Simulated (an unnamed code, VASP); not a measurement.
**TePbS4 in VASP and in the unnamed code**

Contents of INCAR:

```
ALGO     = Normal         # electronic algorithm
EDIFF    = 1E-7           # SCF threshold, eV
EDIFFG   = -0.08          # ionic threshold
ENCUT    = 500            # plane-wave cutoff, eV
GGA      = PE             # functional
GGA_COMPAT= F            
IBRION   = 2              # ionic algorithm
ISIF     = 3              # what is computed and relaxed
ISMEAR   = 0              # smearing method
LASPH    = T              # aspherical terms in the spheres
LCHARG   = F              # write CHGCAR
LREAL    = F              # projectors in reciprocal space
LWAVE    = F              # write WAVECAR
NELM     = 120            # most SCF steps
NELMIN   = 4            
NSW      = 36             # ionic steps
PREC     = Accurate       # precision mode
SIGMA    = 0.15           # smearing width, eV
```

Contents of KPOINTS:

```
k-points
0
Gamma
  3 3 3
```

Contents of POSCAR:

```
TePbS4
1.0
    0.0000000000      4.2415569100      4.2415569100
    4.2415569100      0.0000000000      4.2415569100
    4.2415569100      4.2415569100      0.0000000000
Te Pb S
1 1 4
Direct
    0.0000000000      0.0000000000      0.0000000000
    0.7500000000      0.7500000000      0.7500000000
    0.3751928000      0.3751928000      0.8744216000
    0.3751928000      0.3751928000      0.3751928000
    0.8744216000      0.3751928000      0.3751928000
    0.3751928000      0.8744216000      0.3751928000
```

Input for the unnamed code:

```yaml
crystal:
  lattice:
    - [0.0, 4.24155691, 4.24155691]
    - [4.24155691, 0.0, 4.24155691]
    - [4.24155691, 4.24155691, 0.0]
  atoms:
    - { symbol: Te, position: [0.0, 0.0, 0.0] }
    - { symbol: Pb, position: [0.75, 0.75, 0.75] }
    - { symbol: S, position: [0.3751928, 0.3751928, 0.8744216] }
    - { symbol: S, position: [0.3751928, 0.3751928, 0.3751928] }
    - { symbol: S, position: [0.8744216, 0.3751928, 0.3751928] }
    - { symbol: S, position: [0.3751928, 0.8744216, 0.3751928] }
basis:
  ecutwfc: 420
kpoints:
  mp_grid: { grid: [3, 3, 3] }
hamiltonian:
  xc: pbe
scf:
  occupations: { method: gaussian, width: 0.15 }
  lower_state_search: "off"
output:
  forces: true
  stress: true
  eigenvalues: true
relax:
  adjacent_minimum: "off"
  f_tol: 0.08
  max_steps: 16
  cell: { stress_tol: 0.8 }
```

Change from the starting cell: species swapped into the LaCeRu4 type (F-43m, No. 216).

Alike in both runs: task relaxation of cell and atoms; functional PBE; k mesh 3 × 3 × 3; occupations gaussian, width 0.15 eV; no spin polarisation.

|  | VASP | unnamed code |
| --- | --- | --- |
| version | VASP 6.6.1 | unnamed code |
| potentials or method | VASP PAW PBE potentials, release 64 (Te, Pb_d, S), cutoff 500 eV | scalar-relativistic, plane waves, PAW |
| valence electrons in the cell | 44 | 54 |

|  | VASP | unnamed code | unnamed code less VASP |
| --- | --- | --- | --- |
| gap on the k mesh at the Fermi level, each at its own relaxed structure (eV) | none | none | - |
| relaxed volume (Å³/atom) | 20.56 | 20.60 | +0.043 |
| relaxed cell length with the largest relative difference (Å) | 5.588 | 5.592 | +0.0039 |

A gap of «none» marks a metal or a gap that the smearing closes. VASP's potentials hold 44 valence electrons a cell and the unnamed code's 54, so a difference there can come from the potentials and not from the codes.

The k mesh is coarse, so the values compare programs but aren't converged. Spin-orbit coupling is off throughout. Noted on VASP's run: the volume moved by over 15 %.

Cost of the runs:

- unnamed code: 15 s of wall time on 1 thread of an AMD EPYC 7R43 (Zen 3), started by `dft run input.yaml --threads 1 --pin off --max-ram 2560MiB --backend cpu --events-out ev --progress --plain --runs-dir out`.

Each time is that of a single run on a host shared with other jobs, which can slow it. The unnamed code's time covers its whole relaxation, of 6 steps. The unnamed code was a development build.
